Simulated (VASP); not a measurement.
## CuB3: single point with PBE

The system is CuB3.

```
CELL_PARAMETERS angstrom
3.97024 0.00000 0.00000
0.00000 3.97024 0.00000
0.00000 0.00000 3.97024
ATOMIC_POSITIONS crystal
Cu 0.00000 0.00000 0.00000
Cu 0.50000 0.50000 0.50000
B 0.00000 0.50000 0.25000
B 0.00000 0.50000 0.75000
B 0.25000 0.00000 0.50000
B 0.75000 0.00000 0.50000
B 0.50000 0.75000 0.00000
B 0.50000 0.25000 0.00000
```

```yaml
Program: VASP 6.6.1
Task: single point
Functional: PBE
Potentials_or_basis: VASP PAW PBE potentials, release 64 (Cu, B)
Cutoff: 600 eV
k_mesh: 4 × 4 × 4
Occupations: gaussian, width 0.1 eV
Spin: no spin polarisation
Dipole_correction: no
Further_INCAR_settings: ALGO = Normal; EDIFF = 1e-06; NBANDS = 30
```

| Property | Result |
| --- | --- |
| Pressure | 0.0 GPa |
| Band gap on the k mesh | zero (bands 20 and 21 overlap by 4.78 eV) |

Levels at points of the mesh, in eV from the Fermi level:
```
           k point  band 16  band 17  band 18  band 19  band 20  band 21  band 22  band 23  band 24  band 25
(0.00, 0.00, 0.00)    -2.98    -2.98    -0.73    -0.73     0.88     0.88     0.88     1.17     1.17     1.17
(0.50, 0.00, 0.00)    -3.74    -3.24    -3.24    -2.51    -2.51     1.87     1.87     2.72     2.72     3.13
(0.50, 0.50, 0.00)    -4.12    -3.74    -3.74    -1.16    -0.53    -0.53     0.50     2.81     3.63     4.04
(0.50, 0.50, 0.50)    -4.71    -4.71    -4.71     3.74     3.74     3.74     3.74     3.74     3.74     5.33
```

It took 31 s on 1 thread of Intel Xeon 8481C, with other jobs on the host, peak memory 0.18 GiB.

Caveat: the k points lie up to 0.40 Å⁻¹ apart, too coarse for converged energies and pressures of a metal.
